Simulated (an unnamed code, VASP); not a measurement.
## One calculation of Cd3Pd, two programs

```xyz
4
Lattice="4.2828 0.0202 0.0260 0.0202 4.1800 0.0134 0.0260 0.0134 4.2010" Properties=species:S:1:pos:R:3 pbc="T T T"
Cd    4.2163    2.2583    2.1784
Cd    2.1423    0.0947    2.2619
Cd    2.1258    2.1403    4.0789
Pd    4.1355    0.1166    4.1920
```

Alike in both runs: task single point; functional LDA; k mesh 4 × 4 × 4; no spin polarisation.

```csv
,VASP,unnamed code
version,VASP 6.6.1,unnamed code
potentials or method,"VASP PAW LDA potentials, release 64 (Cd, Pd), cutoff 520 eV","plane waves, PAW"
occupations,"methfessel-paxton of order 1, width 0.1 eV","cold, width 0.1 eV"
valence electrons in the cell,46,78
```

```tsv
	VASP	unnamed code	unnamed code less VASP
pressure (GPa)	-4.8	-5.6	-0.84
traceless stress, the component that is largest in VASP (GPa)	-0.56	-0.54	+0.011
rms of the force components (eV/Å)	0.528	0.494	-0.0335
```

LDA's correlation is that of Perdew and Zunger in VASP and of Perdew and Wang (1992) in the unnamed code. Atom by atom the forces differ by 0.034 eV/Å (rms over components). VASP's potentials hold 46 valence electrons a cell and the unnamed code's 78, so a difference there can come from the potentials and not from the codes. The unnamed code's warnings: stress scf threshold loose.

The k mesh is coarse, so the values compare programs but aren't converged.
